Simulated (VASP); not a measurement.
# Re (P6_3/mmc) in VASP: a series of runs, part 2 of 2

VASP 6.6.1. Earlier steps stand in the parts before.

## (4) Relaxation of cell and atoms, LDA, target pressure 1 GPa, at which the enthalpy is minimised

This run uses another cell than the first one, of 14.33 Å³/atom.

The input, INCAR:

```
  ALGO = Normal
  EDIFF = 1E-7
  EDIFFG = -0.002
  ENCUT = 600
  GGA_COMPAT = F
  IBRION = 2
  ISIF = 3
  ISMEAR = -1
  LASPH = T
  LCHARG = F
  LREAL = F
  LWAVE = F
  NELM = 120
  NELMIN = 4
  NSW = 100
  PREC = Accurate
  PSTRESS = 10.0
  SIGMA = 0.08
```

The input, KPOINTS:

```
k-points
0
Gamma
  20 20 12
```

The input, POSCAR:

```
Re
1.0
    2.7381920783      0.0000000000      0.0000000000
   -1.3690960392      2.3713439003      0.0000000000
    0.0000000000      0.0000000000      4.4148608035
Re
2
Direct
    0.3333333333      0.6666666667      0.2500000000
    0.6666666667      0.3333333333      0.7500000000
```

Potentials or basis: VASP PAW LDA potentials, release 64 (Re).

Run with:

```bash
> cat potpaw_LDA.64/Re/POTCAR > POTCAR
> mpirun -np 1 vasp_std > vasp.out
```

OUTCAR:

```text
EDIFF = 1E-7
   EDIFFG = -0.002
   ENCUT = 600
   IBRION = 2
   ISIF = 3
   ISMEAR = -1
   LASPH = T
   LREAL = F
   NELM = 120
   NELMIN = 4
   NSW = 100
   PREC = Accurate
   PSTRESS = 10.0

 ion  position               nearest neighbor table
   1  0.333  0.667  0.250-   2 2.72   2 2.72   2 2.72   2 2.72   2 2.72   2 2.72
   2  0.667  0.333  0.750-   1 2.72   1 2.72   1 2.72   1 2.72   1 2.72   1 2.72

  LATTYP: Found a hexagonal cell.
 ALAT       =     2.7381920783
 C/A-ratio  =     1.6123269213

  Lattice vectors:

 A1 = (   2.7381920783,   0.0000000000,   0.0000000000)
 A2 = (  -1.3690960392,   2.3713439003,   0.0000000000)
 A3 = (   0.0000000000,   0.0000000000,   4.4148608035)

Analysis of symmetry for initial positions (statically):
=====================================================================
 Subroutine PRICEL returns:
 Original cell was already a primitive cell.

 Routine SETGRP: Setting up the symmetry group for a
 hexagonal supercell.

 Subroutine GETGRP returns: Found 24 space group operations
 (whereof 12 operations were pure point group operations)
 out of a pool of 24 trial point group operations.

The static configuration has the point symmetry D_3d.
 The point group associated with its full space group is D_6h.

Analysis of symmetry for dynamics (positions and initial velocities):
=====================================================================
 Subroutine PRICEL returns:
 Original cell was already a primitive cell.
[... 347 lines left out ...]

 number of electron      14.0000000 magnetization

 Free energy of the ion-electron system (eV)
  ---------------------------------------------------
  ext. energy  EPLUGINS =         0.00000000
  ---------------------------------------------------
  free energy    TOTEN  =       -27.54763025 eV

  energy without entropy =      -27.51428827  energy(sigma->0) =      -27.53095926

 E-fermi :   8.1595     XC(G=0): -13.9744

 val. band max:        8.1579360002   @ k =   0.3500   0.1500   0.3333
 cond. band min:       8.1716710952   @ k =   0.1000  -0.0000   0.0833
 fundamental gap:      0.0137350950
 Fermi energy:         8.1594848015

 k-point     1 :       0.0000    0.0000    0.0000
  band No.  band energies     occupation
      1      -1.8013      2.00000
      2       1.3721      2.00000
      3       6.4879      2.00000
      4       6.4879      2.00000
      5       6.5193      2.00000
      6       7.3640      1.99990
      7       7.3640      1.99990
      8       8.3061      0.27581
      9       8.3061      0.27581
     10       8.9831      0.00007
     11      11.6233      0.00000
[... 309 lines left out ...]
 k-point    24 :       0.2500    0.1000    0.0000
  band No.  band energies     occupation
      1       1.3931      2.00000
      2       3.0283      2.00000
      3       3.9664      2.00000
      4       4.8440      2.00000
      5       6.2705      2.00000
      6       6.4719      2.00000
      7       7.4897      1.99954
      8       9.1120      0.00001
      9      10.1125      0.00000
     10      11.0575      0.00000
     11      12.3352      0.00000

 [... further k-points ...]

------------------------ aborting loop because EDIFF is reached ----------------------------------------

  FORCE on cell =-STRESS in cart. coord.  units (eV):
  Direction    XX          YY          ZZ          XY          YZ          ZX
  --------------------------------------------------------------------------------------
  -------------------------------------------------------------------------------------
  Total        0.1811051      0.1811051      0.1818148     -0.0000000      0.0000000      0.0000000
  in kB       10.1057085     10.1057085     10.1453143     -0.0000000      0.0000000      0.0000000
  external PRESSURE =       0.1189104 kB  Pullay stress =      10.0000000 kB
[... 21 lines left out ...]
  energy  without entropy=      -27.5142882675  energy(sigma->0) =      -27.53095926

  enthalpy is  TOTEN    =       -27.3684195997 eV   P V=        0.1792106469

 reached required accuracy - stopping structural energy minimisation
```

OSZICAR:

```text
N       E                     dE             d eps       ncg     rms          rms(c)
DAV:   1     0.138961627197E+03    0.13896E+03   -0.64165E+03  7163   0.145E+03
DAV:   2    -0.195609902066E+02   -0.15852E+03   -0.14754E+03 11173   0.583E+02
[... 40 lines left out ...]
   5 F= -.27368419E+02 E0= -.27351739E+02  d E =-.836479E-06
       N       E                     dE             d eps       ncg     rms          rms(c)
DAV:   1    -0.275476316691E+02   -0.44868E-05   -0.10243E-04 10277   0.157E-01    0.601E-03
DAV:   2    -0.275476305455E+02    0.11236E-05   -0.12925E-06 11496   0.133E-02    0.298E-03
DAV:   3    -0.275476302424E+02    0.30317E-06   -0.55495E-07  8067   0.818E-03    0.125E-03
DAV:   4    -0.275476302467E+02   -0.43099E-08   -0.64379E-08  3973   0.607E-03
   6 F= -.27368420E+02 E0= -.27351749E+02  d E =-.181073E-05
```

Wall time 10 min (1 thread of Oxide Virtual Turin-like, shared host); peak memory 0.21 GiB.

Results:

```
Free energy                                                : -27.5476 eV
Relaxed volume                                             : 14.36 Å³/atom
Relaxed cell                                               : a = 2.740 Å, b = 2.740 Å, c = 4.416 Å, α = 90.00°, β = 90.00°, γ = 120.00°
Space group after relaxing (to 0.1 Å)                      : P6_3/mmc (No. 194)
Energy change on relaxing (the run minimises the enthalpy) : -0.2 meV/atom
Ionic steps                                                : 6
Pressure after relaxing                                    : 1.0 GPa
Band gap on the k mesh                                     : zero (bands 7 and 8 overlap by 3.62 eV)
```

The path:
| step | energy change (eV) | largest force (eV/Å) | pressure (GPa) | volume (Å³) |
| --- | --- | --- | --- | --- |
| 1 | 0.0000 | 0.0000 | 1.69 | 28.67 |
| 2 | 0.0002 | 0.0000 | -1.96 | 28.92 |
| 3 | -0.0004 | 0.0000 | 0.98 | 28.71 |
| 4 | -0.0004 | 0.0000 | 1.00 | 28.71 |
| 5 | -0.0004 | 0.0000 | 1.02 | 28.71 |
| 6 | -0.0004 | 0.0000 | 1.01 | 28.71 |

Final structure:
```
Re
1.0
     2.74002    0.00000    0.00000
    -1.37001    2.37293    0.00000
     0.00000    0.00000    4.41606
Re
2
Direct
  0.33333 0.66667 0.25000
  0.66667 0.33333 0.75000
```

Caveat: the cell is relaxed towards a set pressure, so the run minimises the enthalpy, not the energy; spin-orbit coupling is left out, which moves the levels of the heavy elements.

## (5) Relaxation of cell and atoms, LDA, target pressure 2 GPa, at which the enthalpy is minimised

This run uses another cell than the first one, of 14.33 Å³/atom.

The input, INCAR:

```
SYSTEM = Re
PREC = Accurate
ENCUT = 600
EDIFF = 1E-7
ISMEAR = -1
SIGMA = 0.08
LREAL = .False.
LASPH = .True.
NELM = 120
ALGO = Normal
ISIF = 3
LWAVE = .False.
LCHARG = .False.
IBRION = 2
NSW = 100
EDIFFG = -0.002
PSTRESS = 20.0
GGA_COMPAT = .False.
NELMIN = 4
```

The input, KPOINTS:

```
regular mesh
0
Gamma
  20 20 12
  0 0 0
```

POSCAR is that of step 4.

Run with:

```bash
> cat potpaw_LDA.64/Re/POTCAR > POTCAR
> mpirun -np 1 vasp_std > vasp.out
```

It took 7.5 min on 1 thread of Oxide Virtual Turin-like, shared host; peak memory 0.21 GiB.

Results (log left out):

```yaml
Free_energy: -27.5470 eV
Relaxed_volume: 14.32 Å³/atom
Relaxed_cell: a = 2.738 Å, b = 2.738 Å, c = 4.413 Å, α = 90.00°, β = 90.00°, γ = 120.00°
Space_group_after_relaxing_to_0.1_Å: P6_3/mmc (No. 194)
Energy_change_on_relaxing_the_run_minimises_the_enthalpy: +0.1 meV/atom
Ionic_steps: 5
Pressure_after_relaxing: 2.0 GPa
Band_gap_on_the_k_mesh: zero (bands 7 and 8 overlap by 3.64 eV)
```

The path:
```
step  energy change (eV)  largest force (eV/Å)  pressure (GPa)  volume (Å³)
   1              0.0000                0.0000            1.69        28.67
   2              0.0018                0.0000            3.41        28.55
   3              0.0003                0.0000            2.01        28.64
   4              0.0002                0.0000            1.98        28.65
   5              0.0002                0.0000            2.00        28.65
```

Final structure:
```
Re
1.0
     2.73786    0.00000    0.00000
    -1.36893    2.37106    0.00000
     0.00000    0.00000    4.41265
Re
2
Direct
  0.33333 0.66667 0.25000
  0.66667 0.33333 0.75000
```

Levels at points of the mesh, in eV from the Fermi level:
| k point | band 3 | band 4 | band 5 | band 6 | band 7 | band 8 | band 9 | band 10 | band 11 |
| --- | --- | --- | --- | --- | --- | --- | --- | --- | --- |
| (0.00, 0.00, 0.00) | -1.68 | -1.68 | -1.65 | -0.80 | -0.80 | 0.15 | 0.15 | 0.83 | 3.47 |
| (0.50, 0.00, 0.00) | -5.43 | -2.06 | -1.67 | -1.38 | -0.60 | 4.10 | 4.56 | 4.67 | 6.33 |
| (0.00, 0.00, 0.50) | -2.43 | -2.43 | -1.82 | -1.82 | -1.82 | -1.82 | 2.63 | 2.63 | 2.63 |
| (0.50, 0.00, 0.50) | -4.25 | -4.25 | 0.38 | 0.38 | 1.07 | 1.07 | 4.43 | 4.43 | 4.99 |

Caveat: the cell is relaxed towards a set pressure, so the run minimises the enthalpy, not the energy; spin-orbit coupling is left out, which moves the levels of the heavy elements.

## (6) The runs side by side

```csv
task,potentials or basis,cell,cutoff (eV),gap on the mesh (eV),pressure (GPa)
single point,"VASP PAW LDA potentials, release 64 (Re_sv_GW)","a = 2.723, b = 2.723, c = 4.391 Å, angles 90.0, 90.0, 120.0°, 2 atoms",560,none,7.0
relaxation of cell and atoms,"VASP PAW LDA potentials, release 64 (Re)","relaxed from a = 2.761, b = 2.761, c = 4.458 Å, angles 90.0, 90.0, 120.0°, 2 atoms",600,none,0.0
relaxation of cell and atoms,"VASP PAW LDA potentials, release 64 (Re)","relaxed to 1 GPa from a = 2.738, b = 2.738, c = 4.415 Å, angles 90.0, 90.0, 120.0°, 2 atoms",600,none,1.0
relaxation of cell and atoms,"VASP PAW LDA potentials, release 64 (Re)","relaxed to 2 GPa from a = 2.738, b = 2.738, c = 4.415 Å, angles 90.0, 90.0, 120.0°, 2 atoms",600,none,2.0
```

Alike in all rows: level LDA; no spin polarisation; k mesh 20 × 20 × 12; smearing fermi-dirac 0.08 eV.

Caveats: spin-orbit coupling is left out, which moves the levels of the heavy elements; the cell is relaxed towards a set pressure, so the run minimises the enthalpy, not the energy (at least some runs); the cell stands under pressure (at least some runs).

Absolute energies hang on the potentials; compare differences alone.
